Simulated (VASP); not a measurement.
# HfO2 in VASP: further runs

The runs below take HfO2 through single point, with PBE+D3(BJ).

Everything below comes from runs of VASP 6.6.1. Logs are shortened: lines on timing, memory, paths and dates and some standing lists are left out, and cuts for length are marked.

## (1) The cell of the first run

The cell holds a slab with vacuum, 6 atoms: a = 3.109 Å, b = 3.109 Å, c = 22.164 Å, α = 90.00°, β = 90.00°, γ = 120.00°.

## (2) Single point, PBE+D3(BJ)

Contents of INCAR:

```
SYSTEM = HfO2
PREC = Accurate
ENCUT = 520
EDIFF = 1E-6
ISMEAR = 0
SIGMA = 0.05
LREAL = .FALSE.
LASPH = .TRUE.
NELM = 120
ALGO = Normal
ISIF = 2
LWAVE = .FALSE.
LCHARG = .FALSE.
LDIPOL = .TRUE.
IDIPOL = 3
DIPOL = 0.5 0.5 0.398
GGA = PE
IVDW = 12
NBANDS = 31
GGA_COMPAT = .FALSE.
NELMDL = -8
```

Contents of KPOINTS:

```
Automatic mesh
0
G
  9 9 1
  0 0 0
```

Contents of POSCAR:

```
HfO2
1.0
    3.1091090363      0.0000000000      0.0000000000
   -1.5545545182      2.6925674086      0.0000000000
    0.0000000000      0.0000000000     22.1636677760
Hf O
2 4
Direct
    0.0000000000      0.0000000000      0.2556398608
    0.0000000000      0.0000000000      0.5413251522
    0.3333333333      0.6666666667      0.3082447344
    0.3333333333      0.6666666667      0.2030349871
    0.3333333333      0.6666666667      0.5939300259
    0.3333333333      0.6666666667      0.4887202785
```

Potentials or basis: VASP PAW PBE potentials, release 64 (Hf_pv, O).

The run is started by

```console
cat potpaw_PBE.64/Hf_pv/POTCAR potpaw_PBE.64/O/POTCAR > POTCAR
mpirun -np 1 vasp_std > vasp.out
```

OUTCAR:

```text
SYSTEM = HfO2
   PREC = Accurate
   ENCUT = 520
   EDIFF = 1E-6
   ISMEAR = 0
   LREAL = .FALSE.
   LASPH = .TRUE.
   NELM = 120
   ISIF = 2
   GGA = PE
   IVDW = 12
   NELMDL = -8
 IVDW          = 12

 ion  position               nearest neighbor table
   1  0.000  0.000  0.256-   3 2.14   3 2.14   3 2.14   4 2.14   4 2.14   4 2.14
   2  0.000  0.000  0.541-   5 2.14   6 2.14   5 2.14   6 2.14   5 2.14   6 2.14
   3  0.333  0.667  0.308-   1 2.14   1 2.14   1 2.14
   4  0.333  0.667  0.203-   1 2.14   1 2.14   1 2.14
   5  0.333  0.667  0.594-   2 2.14   2 2.14   2 2.14
   6  0.333  0.667  0.489-   2 2.14   2 2.14   2 2.14

  LATTYP: Found a hexagonal cell.
 ALAT       =     3.1091090363
 C/A-ratio  =     7.1286235115

  Lattice vectors:

 A1 = (   3.1091090363,   0.0000000000,   0.0000000000)
 A2 = (  -1.5545545182,   2.6925674086,   0.0000000000)
 A3 = (   0.0000000000,   0.0000000000,  22.1636677760)

Analysis of symmetry for initial positions (statically):
=====================================================================
 Subroutine PRICEL returns:
 Original cell was already a primitive cell.

 Routine SETGRP: Setting up the symmetry group for a
 hexagonal supercell.

 Subroutine GETGRP returns: Found 12 space group operations
 (whereof  6 operations were pure point group operations)
 out of a pool of 24 trial point group operations.

The static configuration has the point symmetry C_3v.
 The point group associated with its full space group is D_3h.

Analysis of symmetry for dynamics (positions and initial velocities):
=====================================================================
 Subroutine PRICEL returns:
 Original cell was already a primitive cell.

 Routine SETGRP: Setting up the symmetry group for a
 hexagonal supercell.

 Subroutine GETGRP returns: Found 12 space group operations
 (whereof  6 operations were pure point group operations)
 out of a pool of 24 trial point group operations.

The dynamic configuration has the point symmetry C_3v.
 The point group associated with its full space group is D_3h.

 Subroutine INISYM returns: Found 12 space group operations
 (whereof  6 operations are pure point group operations),
 and found     1 'primitive' translations

----------------------------------------------------------------------------------------

                                     Primitive cell

  volume of cell :     185.5428

  direct lattice vectors                    reciprocal lattice vectors
     3.109109036  0.000000000  0.000000000     0.321635552  0.185696372  0.000000000
    -1.554554518  2.692567409  0.000000000     0.000000000  0.371392745  0.000000000
     0.000000000  0.000000000 22.163667776     0.000000000  0.000000000  0.045118886

  length of vectors
     3.109109036  3.109109036 22.163667776     0.371392745  0.371392745  0.045118886

  position of ions in fractional coordinates (direct lattice)
     0.000000000  0.000000000  0.255639861
     0.000000000  0.000000000  0.541325152
     0.333333333  0.666666667  0.308244734
     0.333333333  0.666666667  0.203034987
     0.333333333  0.666666667  0.593930026
     0.333333333  0.666666667  0.488720278

  ion indices of the primitive-cell ions
   primitive index   ion index
                 1           1
                 2           2
                 3           3
                 4           4
                 5           5
                 6           6

----------------------------------------------------------------------------------------

 KPOINTS: Automatic mesh

Automatic generation of k-mesh.
 Grid dimensions read from file:
 generate k-points for:    9    9    1

 Generating k-lattice:

  Cartesian coordinates                     Fractional coordinates (reciprocal lattice)
     0.035737284  0.020632930  0.000000000     0.111111111 -0.000000000  0.000000000
     0.000000000  0.041265861  0.000000000     0.000000000  0.111111111  0.000000000
     0.000000000  0.000000000  0.045118886     0.000000000  0.000000000  1.000000000

  Length of vectors
     0.041265861  0.041265861  0.045118886

  Shift w.r.t. Gamma in fractional coordinates (k-lattice)
     0.000000000  0.000000000  0.000000000

 Subroutine IBZKPT returns following result:
 ===========================================

 Found     12 irreducible k-points:

 Following reciprocal coordinates:
            Coordinates               Weight
  0.000000  0.000000  0.000000      1.000000
  0.111111 -0.000000  0.000000      6.000000
  0.222222 -0.000000  0.000000      6.000000
  0.333333 -0.000000  0.000000      6.000000
  0.444444 -0.000000  0.000000      6.000000
  0.111111  0.111111  0.000000      6.000000
  0.222222  0.111111  0.000000     12.000000
  0.333333  0.111111  0.000000     12.000000
  0.444444  0.111111  0.000000      6.000000
  0.222222  0.222222  0.000000      6.000000
  0.333333  0.222222  0.000000     12.000000
  0.333333  0.333333  0.000000      2.000000
   k-points           NKPTS =     12   k-points in BZ     NKDIM =     12   number of bands    NBANDS=     31
   number of dos      NEDOS =    301   number of ions     NIONS =      6
   total plane-waves  NPLWV =  96768
   dimension x,y,z NGX =    24 NGY =   24 NGZ =  168
   dimension x,y,z NGXF=    48 NGYF=   48 NGZF=  336
   ions per type =               2   4
   NGX,Y,Z   is equivalent  to a cutoff of  12.83, 12.83, 12.60 a.u.
   NGXF,Y,Z  is equivalent  to a cutoff of  25.67, 25.67, 25.20 a.u.
 SYSTEM =  HfO2
   PREC   = accura    normal or accurate (medium, high low for compatibility)
   ISTART =      0    job   : 0-new  1-cont  2-samecut
   ICHARG =      2    charge: 1-file 2-atom 10-const
   ISPIN  =      1    spin polarized calculation?
   LNONCOLLINEAR =      F non collinear calculations
   LSORBIT =      F    spin-orbit coupling
   LASPH  =      T    aspherical Exc in radial PAW
   ENCUT  =  520.0 eV  38.22 Ry    6.18 a.u.   5.78  5.78 41.21*2*pi/ulx,y,z
   NELM   =    120;   NELMIN=  2; NELMDL= -8     # of ELM steps
   EDIFF  = 0.1E-05   stopping-criterion for ELM
   LREAL  =      F    real-space projection
   EDIFFG = 0.1E-04   stopping-criterion for IOM
   NSW    =      0    number of steps for IOM
   IBRION =     -1    ionic relax: 0-MD 1-quasi-New 2-CG
   NFREE  =      0    steps in history (QN), initial steepest desc. (CG)
   ISIF   =      2    stress and relaxation
   ISYM   =      2    0-nonsym 1-usesym 2-fastsym
   POTIM  = 0.5000    time-step for ionic-motion
   TEBEG  =    0.0;   TEEND  =   0.0 temperature during run
   PSTRESS=    0.0 pullay stress
   NELECT =      44.0000    total number of electrons
   NUPDOWN=      -1.0000    fix difference up-down
   EMIN   =  10.00;   EMAX   =-10.00  energy-range for DOS
   EFERMI =   0.00;   METHOD = LEGACY
   ISMEAR =     0;   SIGMA  =   0.05  broadening in eV -4-tet -1-fermi 0-gaus
   EFERMI_NEDOS =   21; number of points for ismear=-14 and -15
   IALGO  =     38    algorithm
   IMIX   =      4    mixing-type and parameters
     AMIX     =   0.40;   BMIX     =  1.00
     AMIX_MAG =   1.60;   BMIX_MAG =  1.00
  volume/ion in A,a.u.               =      30.92       208.68
  Fermi-wavevector in a.u.,A,eV,Ry     =   1.013315  1.914887 13.970552  1.026807
  Thomas-Fermi vector in A             =   2.146476
   LORBIT       =      0    0 simple, 1 ext, 2 COOP (PROOUT), +10 PAW based schemes
   GGA     = PE    functional components
   LHFCALC =     F    Hartree Fock is set to
   AEXX    =    0.0000 exact exchange contribution
   IVDW    =    12    specifies the selected vdW correction
   LEPSILON=     F    determine dielectric tensor
   LRPA    =     F    only Hartree local field effects (RPA)
 non-spin polarized calculation
 Gauss-broadening in eV      SIGMA  =   0.05
  energy-cutoff  :      520.00
  volume of cell :      185.54
 maximum number of plane-waves:      5020
 NGX is ok and might be reduce to    24
   NGX = 11   NGY = 11   NGZ = 83

 dipolmoment           0.000000      0.000000      0.000095 electrons x Angstroem

 number of electron      43.9999990 magnetization

 dipolmoment           0.000000      0.000000     -0.000001 electrons x Angstroem

 Free energy of the ion-electron system (eV)
  ---------------------------------------------------
  ext. energy  EPLUGINS =         0.00000000
  ---------------------------------------------------
  free energy    TOTEN  =       -56.28492247 eV

  energy without entropy =      -56.28492247  energy(sigma->0) =      -56.28492247

 E-fermi :  -3.6132     XC(G=0):  -5.1303

 val. band max:       -3.8525648851   @ k =   0.2222   0.1111   0.0000
 cond. band min:      -1.8096542952   @ k =   0.2222   0.2222   0.0000
 fundamental gap:      2.0429105900
 Fermi energy:        -3.6131871321

 k-point     1 :       0.0000    0.0000    0.0000
  band No.  band energies     occupation
      1     -33.7784      2.00000
      2     -33.7784      2.00000
      3     -33.4044      2.00000
      4     -33.4044      2.00000
      5     -33.4044      2.00000
      6     -33.4044      2.00000
[... 23 lines left out ...]
     30       2.2261      0.00000
     31       2.9058      0.00000

 k-point     2 :       0.1111   -0.0000    0.0000
  band No.  band energies     occupation
      1     -33.7507      2.00000
      2     -33.7506      2.00000
      3     -33.5299      2.00000
      4     -33.5299      2.00000
      5     -33.4279      2.00000
      6     -33.4279      2.00000
[... 23 lines left out ...]
     30       2.5414      0.00000
     31       2.6740      0.00000

 k-point     3 :       0.2222   -0.0000    0.0000
  band No.  band energies     occupation
      1     -33.8330      2.00000
      2     -33.8330      2.00000
      3     -33.6794      2.00000
      4     -33.6794      2.00000
      5     -33.4870      2.00000
      6     -33.4870      2.00000
[... 295 lines left out ...]
     30       4.4456      0.00000
     31       5.0255      0.00000

 k-point    12 :       0.3333    0.3333    0.0000
  band No.  band energies     occupation
      1     -34.1963      2.00000
      2     -34.1963      2.00000
      3     -33.9557      2.00000
      4     -33.9557      2.00000
      5     -33.5031      2.00000
      6     -33.5031      2.00000
[... 23 lines left out ...]
     30       5.0094      0.00000
     31       5.0519      0.00000

------------------------ aborting loop because EDIFF is reached ----------------------------------------

 vacuum level on the upper side and lower side of the slab       (xc-potential included)        -0.144        -0.146

 Edisp (eV)   -0.76873

 E8    (eV) :    -0.3399

  FORCE on cell =-STRESS in cart. coord.  units (eV):
  Direction    XX          YY          ZZ          XY          YZ          ZX
  --------------------------------------------------------------------------------------
  -------------------------------------------------------------------------------------
  Total      -1.11356    -1.11356    -1.13445     0.00000     0.00000     0.00000
  in kB      -9.61570    -9.61570    -9.79604     0.00000     0.00000     0.00000
  external pressure =       -9.68 kB  Pullay stress =        0.00 kB

 VOLUME and BASIS-vectors are now :
 -----------------------------------------------------------------------------
  energy-cutoff  :      520.00
  volume of cell :      185.54
      direct lattice vectors                 reciprocal lattice vectors
     3.109109036  0.000000000  0.000000000     0.321635552  0.185696372  0.000000000
    -1.554554518  2.692567409  0.000000000     0.000000000  0.371392745  0.000000000
     0.000000000  0.000000000 22.163667776     0.000000000  0.000000000  0.045118886

 POSITION                                       TOTAL-FORCE (eV/Angst)
 -----------------------------------------------------------------------------------
      0.00000      0.00000      5.66592         0.000000      0.000000      0.036025
      0.00000      0.00000     11.99775         0.000000      0.000000     -0.036025
     -0.00000      1.79504      6.83183        -0.000000      0.000000     -0.141072
     -0.00000      1.79504      4.50000        -0.000000     -0.000000      0.157363
     -0.00000      1.79504     13.16367         0.000000     -0.000000     -0.157363
     -0.00000      1.79504     10.83183         0.000000     -0.000000      0.141072
 -----------------------------------------------------------------------------------
    total drift:                                0.000001     -0.000000      0.000142

  FREE ENERGIE OF THE ION-ELECTRON SYSTEM (eV)
  ---------------------------------------------------
  free  energy   TOTEN  =       -57.0536556310 eV

  energy  without entropy=      -57.0536556310  energy(sigma->0) =      -57.05365563

 vacuum level on the upper side and lower side of the slab         4.226         4.224
```

Wall time 2.1 min (1 thread of Intel Xeon (Emerald Rapids), shared host); peak memory 0.32 GiB.

Results:

| Property | Result |
| --- | --- |
| Free energy | -57.0537 eV |
| Largest force | 0.157 eV/Å |
| Band gap on the k mesh | 2.04 eV (least direct gap 2.09 eV) |
| Dispersion energy per atom | -0.128 eV |

Forces in eV/Å, atoms in the order of the input:
```
Hf   0.000  0.000  0.036
Hf   0.000  0.000 -0.036
O    0.000  0.000 -0.141
O    0.000  0.000  0.157
O    0.000  0.000 -0.157
O    0.000  0.000  0.141
```

Levels at points of the mesh, in eV from the valence-band top:
```csv
k point,band 19,band 20,band 21,band 22,band 23,band 24,band 25,band 26
"(0.00, 0.00, 0.00)",-1.79,-1.79,-0.32,-0.17,3.46,3.59,5.31,5.33
```

Caveat: spin-orbit coupling is left out, which moves the levels of the heavy elements.

## (3) Single point, PBE+D3(BJ)

Contents of INCAR:

```
SYSTEM = HfO2
PREC = Accurate
ENCUT = 520
EDIFF = 1E-6
ISMEAR = 0
SIGMA = 0.05
LREAL = .False.
LASPH = .True.
NELM = 120
ALGO = Normal
ISIF = 2
LWAVE = .False.
LCHARG = .True.
LDIPOL = .True.
IDIPOL = 3
DIPOL = 0.5 0.5 0.358
GGA = PE
IVDW = 12
LELF = .True.
LVHAR = .True.
LVACPOTAV = .True.
NBANDS = 31
GGA_COMPAT = .False.
NELMDL = -8
```

Contents of KPOINTS:

```
Automatic mesh
0
Gamma
  9 9 1
  0 0 0
```

Contents of POSCAR:

```
HfO2
1.0
    3.1091090363      0.0000000000      0.0000000000
   -1.5545545182      2.6925674086      0.0000000000
    0.0000000000      0.0000000000     22.1636677760
Hf O
2 4
Direct
    0.0000000000      0.0000000000      0.2556398608
    0.0000000000      0.0000000000      0.4601111574
    0.3333333333      0.6666666667      0.3082447344
    0.3333333333      0.6666666667      0.2030349871
    0.3333333333      0.6666666667      0.5127160311
    0.3333333333      0.6666666667      0.4075062837
```

Potentials or basis: VASP PAW PBE potentials, release 64 (Hf_pv, O).

The run is started by

```console
cat potpaw_PBE.64/Hf_pv/POTCAR potpaw_PBE.64/O/POTCAR > POTCAR
mpirun -np 1 vasp_std > vasp.out
```

It took 84 s on 1 thread of Intel Xeon (Emerald Rapids), shared host; peak memory 0.33 GiB.

It converged, with:

* Free energy: -56.5693 eV
* Largest force: 1.713 eV/Å
* Band gap on the k mesh: 1.10 eV (least direct gap 1.16 eV)
* Dispersion energy per atom: -0.157 eV

Forces on the atoms (eV/Å):
```
Hf   0.000  0.000 -0.356
Hf   0.000  0.000  0.356
O    0.000  0.000 -1.713
O    0.000  0.000  0.031
O    0.000  0.000 -0.031
O    0.000  0.000  1.713
```

Levels at points of the mesh, in eV from the valence-band top:
```tsv
k point	band 18	band 19	band 20	band 21	band 22	band 23	band 24	band 25	band 26	band 27
(0.00, 0.00, 0.00)	-2.73	-2.55	-2.55	-1.72	-0.10	2.54	3.11	4.11	4.71	5.16
```

Caveat: spin-orbit coupling is left out, which moves the levels of the heavy elements.
